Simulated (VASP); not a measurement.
# WS2 in VASP: a series of runs

WS2 is run at these levels: PBE; tasks: single point.

Program: VASP 6.6.1. These are calculated values, not measurements. Logs are shortened: lines on timing, memory, paths and dates and some standing lists are left out, and cuts for length are marked.

**1. The cell of the first run**

Symmetry: R3m, No. 160, trigonal system. The conventional cell has a = 3.063 Å, b = 3.063 Å, c = 17.804 Å, α = 90.00°, β = 90.00°, γ = 120.00°. W (site symmetry 3m) has 6 S at 2.28 to 2.39 Å within 3.0 Å. Within 3.2 Å of S (site symmetry 3m) lie 3 W at 2.39 Å and 7 S at 3.05 to 3.06 Å. Within 3.0 Å of S (site symmetry 3m) lie 3 W at 2.28 Å.

**2. Single point, PBE**

The input, INCAR:

```
  PREC = Accurate
  ENCUT = 500
  EDIFF = 1E-6
  ISMEAR = 0
  SIGMA = 0.01
  LREAL = F
  LASPH = T
  NELM = 120
  ALGO = Normal
  ISIF = 2
  LWAVE = F
  LCHARG = F
  GGA = PE
  NBANDS = 20
  GGA_COMPAT = F
```

The input, KPOINTS:

```
Automatic mesh
0
Gamma
  1 1 1
  0.5 0.5 0.5
```

The input, POSCAR:

```
WS2
1.0
    1.5312841100      0.8840879300      5.9345351000
   -1.5312841100      0.8840879300      5.9345351000
    0.0000000000     -1.7681748300      5.9345351000
W S
1 2
Direct
    0.0044212452      0.0044212452      0.0044212452
    0.2477000000      0.2477000000      0.2477000000
    0.4190000000      0.4190000000      0.4190000000
```

Potentials or basis: VASP PAW PBE potentials, release 64 (W_sv, S).

Command:

```bash
> cat potpaw_PBE.64/W_sv/POTCAR potpaw_PBE.64/S/POTCAR > POTCAR
> mpirun -np 1 vasp_std > vasp.out
```

OUTCAR:

```text
PREC = Accurate
   ENCUT = 500
   EDIFF = 1E-6
   ISMEAR = 0
   LREAL = F
   LASPH = T
   NELM = 120
   ISIF = 2
   GGA = PE

 ion  position               nearest neighbor table
   1  0.004  0.004  0.004-   3 2.28   3 2.28   3 2.28   2 2.39   2 2.39   2 2.39
   2  0.248  0.248  0.248-   1 2.39   1 2.39   1 2.39
   3  0.419  0.419  0.419-   1 2.28   1 2.28   1 2.28

  LATTYP: Found a trigonal (rhomboedric) cell.
 ALAT       =     6.1923460293
 COS(alpha) =     0.8776986273

  Lattice vectors:

 A1 = (   1.5312841100,   0.8840879300,   5.9345351000)
 A2 = (  -1.5312841100,   0.8840879300,   5.9345351000)
 A3 = (   0.0000000000,  -1.7681748300,   5.9345351000)

Analysis of symmetry for initial positions (statically):
=====================================================================
 Subroutine PRICEL returns:
 Original cell was already a primitive cell.

 Routine SETGRP: Setting up the symmetry group for a
 trigonal (rhombohedral) supercell.

 Subroutine GETGRP returns: Found  6 space group operations
 (whereof  6 operations were pure point group operations)
 out of a pool of 12 trial point group operations.

The static configuration has the point symmetry C_3v.

Analysis of symmetry for dynamics (positions and initial velocities):
=====================================================================
 Subroutine PRICEL returns:
 Original cell was already a primitive cell.

 Routine SETGRP: Setting up the symmetry group for a
 trigonal (rhombohedral) supercell.

 Subroutine GETGRP returns: Found  6 space group operations
 (whereof  6 operations were pure point group operations)
 out of a pool of 12 trial point group operations.

The dynamic configuration has the point symmetry C_3v.

 Subroutine INISYM returns: Found  6 space group operations
 (whereof  6 operations are pure point group operations),
 and found     1 'primitive' translations

----------------------------------------------------------------------------------------

                                     Primitive cell

  volume of cell :      48.2047

  direct lattice vectors                    reciprocal lattice vectors
     1.531284110  0.884087930  5.934535100     0.326523339  0.188518275  0.056168388
    -1.531284110  0.884087930  5.934535100    -0.326523339  0.188518275  0.056168388
     0.000000000 -1.768174830  5.934535100     0.000000000 -0.377036550  0.056168420

  length of vectors
[... 57 lines left out ...]
   LASPH  =      T    aspherical Exc in radial PAW
   ENCUT  =  500.0 eV  36.75 Ry    6.06 a.u.  11.29 11.29 11.29*2*pi/ulx,y,z
   NELM   =    120;   NELMIN=  2; NELMDL= -5     # of ELM steps
   EDIFF  = 0.1E-05   stopping-criterion for ELM
   LREAL  =      F    real-space projection
   EDIFFG = 0.1E-04   stopping-criterion for IOM
   NSW    =      0    number of steps for IOM
   IBRION =     -1    ionic relax: 0-MD 1-quasi-New 2-CG
   NFREE  =      0    steps in history (QN), initial steepest desc. (CG)
   ISIF   =      2    stress and relaxation
   ISYM   =      2    0-nonsym 1-usesym 2-fastsym
   POTIM  = 0.5000    time-step for ionic-motion
   TEBEG  =    0.0;   TEEND  =   0.0 temperature during run
   PSTRESS=    0.0 pullay stress
   NELECT =      26.0000    total number of electrons
   NUPDOWN=      -1.0000    fix difference up-down
   EMIN   =  10.00;   EMAX   =-10.00  energy-range for DOS
   EFERMI =   0.00;   METHOD = LEGACY
   ISMEAR =     0;   SIGMA  =   0.01  broadening in eV -4-tet -1-fermi 0-gaus
   EFERMI_NEDOS =   21; number of points for ismear=-14 and -15
   IALGO  =     38    algorithm
   IMIX   =      4    mixing-type and parameters
     AMIX     =   0.40;   BMIX     =  1.00
     AMIX_MAG =   1.60;   BMIX_MAG =  1.00
  volume/ion in A,a.u.               =      16.07       108.43
  Fermi-wavevector in a.u.,A,eV,Ry     =   1.332610  2.518267 24.161884  1.775848
  Thomas-Fermi vector in A             =   2.461531
   LORBIT       =      0    0 simple, 1 ext, 2 COOP (PROOUT), +10 PAW based schemes
   GGA     = PE    functional components
   LHFCALC =     F    Hartree Fock is set to
   AEXX    =    0.0000 exact exchange contribution
   IVDW    =     0    specifies the selected vdW correction
   LEPSILON=     F    determine dielectric tensor
   LRPA    =     F    only Hartree local field effects (RPA)
 non-spin polarized calculation
 Gauss-broadening in eV      SIGMA  =   0.01
  energy-cutoff  :      500.00
  volume of cell :       48.20
 maximum number of plane-waves:      1228
 NGX is ok and might be reduce to    48
   NGX = 23   NGY = 23   NGZ = 23

 number of electron      25.9999999 magnetization

 Free energy of the ion-electron system (eV)
  ---------------------------------------------------
  ext. energy  EPLUGINS =         0.00000000
  ---------------------------------------------------
  free energy    TOTEN  =       -13.21358783 eV

  energy without entropy =      -13.21358783  energy(sigma->0) =      -13.21358783

 E-fermi :  10.0431     XC(G=0): -11.3100

 val. band max:        9.9248861595   @ k =   0.5000   0.5000   0.5000
 cond. band min:      11.5763675604   @ k =   0.5000   0.5000   0.5000
 fundamental gap:      1.6514814009
 Fermi energy:        10.0431221703

 k-point     1 :       0.5000    0.5000    0.5000
  band No.  band energies     occupation
      1     -62.9485      2.00000
      2     -27.3986      2.00000
      3     -27.3130      2.00000
      4     -27.3130      2.00000
      5      -6.9470      2.00000
      6      -5.8800      2.00000
[... 12 lines left out ...]
     19      17.7594      0.00000
     20      18.6824      0.00000

------------------------ aborting loop because EDIFF is reached ----------------------------------------

  FORCE on cell =-STRESS in cart. coord.  units (eV):
  Direction    XX          YY          ZZ          XY          YZ          ZX
  --------------------------------------------------------------------------------------
  -------------------------------------------------------------------------------------
  Total       22.5605380     22.5605530      4.6875981      0.0000000      0.0000003      0.0000000
  in kB      749.8441579    749.8446558    155.8016067      0.0000000      0.0000090      0.0000000
  external PRESSURE =     551.8301401 kB  Pullay stress =       0.0000000 kB

 VOLUME and BASIS-vectors are now :
 -----------------------------------------------------------------------------
  energy-cutoff  :      500.00
  volume of cell :       48.20
      direct lattice vectors                 reciprocal lattice vectors
     1.531284110  0.884087930  5.934535100     0.326523339  0.188518275  0.056168388
    -1.531284110  0.884087930  5.934535100    -0.326523339  0.188518275  0.056168388
     0.000000000 -1.768174830  5.934535100     0.000000000 -0.377036550  0.056168420

 POSITION                                       TOTAL-FORCE (eV/Angst)
 -----------------------------------------------------------------------------------
      0.00000      0.00000      0.07871         0.000000     -0.000000     -2.351112
      0.00000      0.00000      4.40995         0.000000      0.000000      4.478296
      0.00000      0.00000      7.45971         0.000000     -0.000000     -2.127184
 -----------------------------------------------------------------------------------
    total drift:                               -0.000000      0.000005     -0.000039

  FREE ENERGIE OF THE ION-ELECTRON SYSTEM (eV)
  ---------------------------------------------------
  free  energy   TOTEN  =       -13.2135878281 eV

  energy  without entropy=      -13.2135878281  energy(sigma->0) =      -13.21358783
```

stdout:

```text
POSCAR found type information on POSCAR W S
 POSCAR found :  2 types and       3 ions
 scaLAPACK will be used
 LDA part: xc-table for (Slater+PW92), standard interpolation
 POSCAR, INCAR and KPOINTS ok, starting setup
 FFT: planning ... GRIDC
 FFT: planning ... GRID_SOFT
 FFT: planning ... GRID
 WAVECAR not read
 entering main loop
```

Run time: 7.4 s. Hardware: 1 thread of Intel Xeon 6975P-C (Granite Rapids), shared host; peak memory 0.29 GiB.

What came out:

| Item | Value |
| --- | --- |
| Free energy | -13.2136 eV |
| Pressure | 55.2 GPa |
| Largest force | 4.478 eV/Å |
| Band gap on the k mesh | 1.65 eV |

Forces on the atoms (eV/Å):
```
W    0.000  0.000 -2.351
S    0.000  0.000  4.478
S    0.000  0.000 -2.127
```

Levels at points of the mesh, in eV from the valence-band top:
```csv
k point,band 9,band 10,band 11,band 12,band 13,band 14,band 15,band 16,band 17,band 18
"(0.50, 0.50, 0.50)",-4.13,-4.13,-2.70,-2.70,0.00,1.65,1.65,2.44,2.44,4.91
```

Caveat: the k points lie up to 2.40 Å⁻¹ apart; spin-orbit coupling is left out, which moves the levels of the heavy elements; forces of over 1 eV/Å act on the atoms, so gaps and moduli don't describe the material at rest.

**3. Single point, PBE**

This run uses another cell than the first one, of 14.25 Å³/atom, 0.887 times its volume.

The input, INCAR:

```
SYSTEM = WS2
PREC = Accurate
ENCUT = 500
EDIFF = 1E-6
ISMEAR = 0
SIGMA = 0.01
LREAL = .False.
LASPH = .True.
NELM = 120
ALGO = Normal
ISIF = 2
LWAVE = .False.
LCHARG = .False.
GGA = PE
NBANDS = 20
GGA_COMPAT = .False.
```

KPOINTS is that of step 2.

The input, POSCAR:

```
WS2
1.0
    1.4711708300      0.8493814800      5.7015643800
   -1.4711708300      0.8493814800      5.7015643800
    0.0000000000     -1.6987619900      5.7015643800
W S
1 2
Direct
    0.0044212452      0.0044212452      0.0044212452
    0.2477000000      0.2477000000      0.2477000000
    0.4220522300      0.4403656200      0.4286088800
```

Potentials or basis: VASP PAW PBE potentials, release 64 (W_sv, S).

Command:

```bash
> cat potpaw_PBE.64/W_sv/POTCAR potpaw_PBE.64/S/POTCAR > POTCAR
> mpirun -np 1 vasp_std > vasp.out
```

Run time: 7.4 s. Hardware: 1 thread of Intel Xeon 6975P-C (Granite Rapids), shared host; peak memory 0.3 GiB.

The run converged. Its results:

```
Free energy            : -9.8810 eV
Pressure               : 98.7 GPa
Largest force          : 5.858 eV/Å
Band gap on the k mesh : 2.16 eV
```

Forces on the atoms (eV/Å):
```
W   -0.608  0.106  0.147
S    0.149 -0.022  5.692
S    0.459 -0.084 -5.840
```

Stress tensor (GPa, compression positive):
```
125.90  -0.98   2.17
 -0.98 125.55  -0.40
  2.17  -0.40  44.54
```

Levels at points of the mesh, in eV from the valence-band top:
```tsv
k point	band 9	band 10	band 11	band 12	band 13	band 14	band 15	band 16	band 17	band 18
(0.50, 0.50, 0.50)	-3.41	-3.38	-2.21	-2.09	0.00	2.16	2.26	2.57	2.76	5.88
```

Caveat: the k points lie up to 2.49 Å⁻¹ apart; spin-orbit coupling is left out, which moves the levels of the heavy elements; forces of over 1 eV/Å act on the atoms, so gaps and moduli don't describe the material at rest. A k mesh can miss the band edges.

**4. Single point, PBE**

This run uses another cell than the first one, of 14.25 Å³/atom, 0.887 times its volume.

The input, INCAR:

```
SYSTEM = WS2
PREC = Accurate
ENCUT = 500
EDIFF = 1E-6
ISMEAR = 0
SIGMA = 0.01
LREAL = .FALSE.
LASPH = .TRUE.
NELM = 120
ALGO = Normal
ISIF = 2
LWAVE = .FALSE.
LCHARG = .FALSE.
GGA = PE
NBANDS = 20
GGA_COMPAT = .FALSE.
```

KPOINTS is that of step 3.

POSCAR: that of step 3 with these lines changed.

```diff
@@ -10,2 +10,2 @@
     0.2477000000      0.2477000000      0.2477000000
-    0.4220522300      0.4403656200      0.4286088800
+    0.4190000000      0.4190000000      0.4190000000
```

Command:

```bash
> cat potpaw_PBE.64/W_sv/POTCAR potpaw_PBE.64/S/POTCAR > POTCAR
> mpirun -np 1 vasp_std > vasp.out
```

Run time: 7 s. Hardware: 1 thread of Intel Xeon 6975P-C (Granite Rapids), shared host; peak memory 0.3 GiB.

The run converged. Its results:

| Quantity | Value |
| --- | --- |
| Free energy | -10.6070 eV |
| Pressure | 101.9 GPa |
| Largest force | 4.328 eV/Å |
| Band gap on the k mesh | 1.76 eV |

Forces on the atoms (eV/Å):
```
W    0.000  0.000 -3.133
S    0.000  0.000  4.328
S    0.000  0.000 -1.195
```

Stress tensor (GPa, compression positive):
```
126.93   0.00   0.00
  0.00 126.93   0.00
  0.00   0.00  51.90
```

Levels at points of the mesh, in eV from the valence-band top:
```csv
k point,band 10,band 11,band 12,band 13,band 14,band 15,band 16,band 17
"(0.50, 0.50, 0.50)",-4.54,-2.93,-2.93,0.00,1.76,1.76,2.68,2.68
```

Caveat: the k points lie up to 2.49 Å⁻¹ apart; spin-orbit coupling is left out, which moves the levels of the heavy elements; forces of over 1 eV/Å act on the atoms, so gaps and moduli don't describe the material at rest.

**5. Single point, PBE**

This run uses another cell than the first one, of 14.25 Å³/atom, 0.887 times its volume.

The input, INCAR:

```
SYSTEM = WS2
PREC = Accurate ; ENCUT = 500
EDIFF = 1E-6 ; ISMEAR = 0
SIGMA = 0.01 ; LREAL = .False.
LASPH = .True. ; NELM = 120
ALGO = Normal ; ISIF = 2
LWAVE = .False. ; LCHARG = .False.
GGA = PE ; NBANDS = 20
GGA_COMPAT = .False.
```

The input, KPOINTS:

```
regular mesh
0
Gamma
  2 2 2
  0 0 0
```

POSCAR is that of step 4.

Command:

```bash
> cat potpaw_PBE.64/W_sv/POTCAR potpaw_PBE.64/S/POTCAR > POTCAR
> mpirun -np 1 vasp_std > vasp.out
```

Run time: 9.7 s. Hardware: 1 thread of Intel Xeon 6975P-C (Granite Rapids), shared host; peak memory 0.31 GiB.

Results (log left out):

| Quantity | Value |
| --- | --- |
| Free energy | -20.3071 eV |
| Pressure | 69.3 GPa |
| Largest force | 8.209 eV/Å |
| Band gap on the k mesh | 2.09 eV, direct |

Forces in eV/Å, atoms in the order of the input:
```
W    0.000  0.000 -5.058
S    0.000  0.000 -3.151
S    0.000  0.000  8.209
```

Stress tensor (GPa, compression positive):
```
64.96  0.00  0.00
 0.00 64.96  0.00
 0.00  0.00 78.10
```

Levels at points of the mesh, in eV from the valence-band top:
```tsv
k point	band 11	band 12	band 13	band 14	band 15	band 16
(0.00, 0.00, 0.00)	-3.07	-2.66	-1.47	2.13	2.13	3.03
(0.50, 0.00, 0.00)	-3.28	-2.54	-2.20	2.41	2.46	3.77
(0.50, 0.50, 0.00)	-4.12	-2.51	-2.32	2.33	2.77	3.17
(0.50, 0.50, 0.50)	-3.02	-3.02	0.00	2.09	2.09	2.96
```

Caveat: the k points lie up to 1.25 Å⁻¹ apart; spin-orbit coupling is left out, which moves the levels of the heavy elements; forces of over 1 eV/Å act on the atoms, so gaps and moduli don't describe the material at rest. A k mesh can miss the band edges.

**6. Single point, PBE**

This run uses another cell than the first one, of 14.25 Å³/atom, 0.887 times its volume.

The input, INCAR:

```
  PREC = Accurate
  ENCUT = 500
  EDIFF = 1E-6
  ISMEAR = 0
  SIGMA = 0.01
  LREAL = False
  LASPH = True
  NELM = 120
  ALGO = Normal
  ISIF = 2
  LWAVE = False
  LCHARG = False
  GGA = PE
  NBANDS = 20
  GGA_COMPAT = False
```

The input, KPOINTS:

```
Automatic mesh
0
Gamma
  2 2 2
```

POSCAR is that of step 5.

Potentials or basis: VASP PAW PBE potentials, release 64 (W_sv, S).

Command:

```bash
> cat potpaw_PBE.64/W_sv/POTCAR potpaw_PBE.64/S/POTCAR > POTCAR
> mpirun -np 1 vasp_std > vasp.out
```

It took 9.7 s on 1 thread of Intel Xeon 6975P-C (Granite Rapids), shared host; peak memory 0.31 GiB.

Results (log left out):

| Property | Result |
| --- | --- |
| Free energy | -20.3071 eV |
| Pressure | 69.3 GPa |
| Largest force | 8.209 eV/Å |
| Band gap on the k mesh | 2.09 eV, direct |

Forces in eV/Å, atoms in the order of the input:
```
W    0.000  0.000 -5.058
S    0.000  0.000 -3.151
S    0.000  0.000  8.209
```

Stress tensor (GPa, compression positive):
```
64.96  0.00  0.00
 0.00 64.96  0.00
 0.00  0.00 78.10
```

Levels at points of the mesh, in eV from the valence-band top:
| k point | band 9 | band 10 | band 11 | band 12 | band 13 | band 14 | band 15 | band 16 | band 17 | band 18 |
| --- | --- | --- | --- | --- | --- | --- | --- | --- | --- | --- |
| (0.00, 0.00, 0.00) | -5.11 | -3.07 | -3.07 | -2.66 | -1.47 | 2.13 | 2.13 | 3.03 | 3.03 | 4.95 |
| (0.50, 0.00, 0.00) | -7.08 | -5.55 | -3.28 | -2.54 | -2.20 | 2.41 | 2.46 | 3.77 | 4.31 | 4.64 |
| (0.50, 0.50, 0.00) | -6.54 | -5.44 | -4.12 | -2.51 | -2.32 | 2.33 | 2.77 | 3.17 | 5.10 | 5.27 |
| (0.50, 0.50, 0.50) | -5.12 | -5.07 | -3.02 | -3.02 | 0.00 | 2.09 | 2.09 | 2.96 | 2.96 | 4.87 |

Caveat: the k points lie up to 1.25 Å⁻¹ apart; spin-orbit coupling is left out, which moves the levels of the heavy elements; forces of over 1 eV/Å act on the atoms, so gaps and moduli don't describe the material at rest. A k mesh can miss the band edges.

**7. The runs side by side**

```csv
cell,k mesh,gap on the mesh (eV),pressure (GPa),largest force (eV/Å)
"a = 6.192 Å, angles 28.6°, 3 atoms","1 × 1 × 1, shifted",1.65,55.2,4.48
"a = 5.949 Å, angles 28.6°, 3 atoms","1 × 1 × 1, shifted",1.76,101.9,4.33
"a = 5.949 Å, angles 28.6°, 3 atoms",2 × 2 × 2,2.09,69.3,8.21
```

Alike in all rows: task single point; level PBE; potentials or basis VASP PAW PBE potentials, release 64 (W_sv, S); no spin polarisation; cutoff (eV) 500; smearing gaussian 0.01 eV.

Caveats: all runs use coarse meshes; spin-orbit coupling is left out, which moves the levels of the heavy elements; forces of over 1 eV/Å act on the atoms, so gaps and moduli don't describe the material at rest.

Absolute energies hang on the potentials; compare differences alone.
